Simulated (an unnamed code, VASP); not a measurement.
# Al2Ru in VASP and in the unnamed code

```
Al Ru
1.0
     3.12182    0.00000    0.00000
     0.00000    3.12182    0.00000
     0.25335    0.00000    8.44498
Al Ru
4 2
Direct
  0.50024 0.50000 0.15904
  0.99976 0.00000 0.34096
  0.00024 0.00000 0.65904
  0.49976 0.50000 0.84096
  0.00000 0.00000 0.00000
  0.50000 0.50000 0.50000
```

Change from the starting cell: shear of c along a, cell held, atoms relaxed: +3.0 %.

Alike in both runs: functional r2SCAN; k mesh 12 × 12 × 4; occupations gaussian, width 0.1 eV; no spin polarisation.

The unnamed code relaxed the structure, and its values are those at the end. VASP's run is a single point on that final structure, the one shown.

|  | VASP | unnamed code |
| --- | --- | --- |
| version | VASP 6.6.1 | unnamed code |
| potentials or method | VASP PAW PBE potentials, release 64 (Al, Ru_pv) | scalar-relativistic, plane waves, PAW |
| plane-wave cutoff (eV) | 520 | 500 |
| valence electrons in the cell | 40 | 44 |

```csv
,VASP,unnamed code,unnamed code less VASP
gap on the k mesh at the Fermi level (eV),none,none,-
pressure (GPa),0.0,0.1,+0.10
rms of the force components (eV/Å),0.007,0.001,-0.0054
```

VASP's potentials were made for PBE, not for r2SCAN. A gap of «none» marks a metal or a gap that the smearing closes. VASP's potentials hold 40 valence electrons a cell and the unnamed code's 44, so a difference there can come from the potentials and not from the codes. The unnamed code's warnings: stress scf threshold loose.

Run times:

|  | VASP | unnamed code |
| --- | --- | --- |
| wall time | not given | 211 s |
| run on | 1 core | 1 thread |
| processor | Intel Xeon 6975P-C (Granite Rapids) | AMD EPYC (Zen 3) |
| launch command | `mpirun -np 1 vasp_std > vasp.out` | `dft run input.yaml --threads 1 --pin off --max-ram 2560MiB --backend cpu --events-out ev --progress --plain --runs-dir out` |

Each time is that of a single run on a shared host, so it is rough. The unnamed code's time covers its whole relaxation, of 2 steps. The unnamed code was a development build. These times show the scale of the cost.
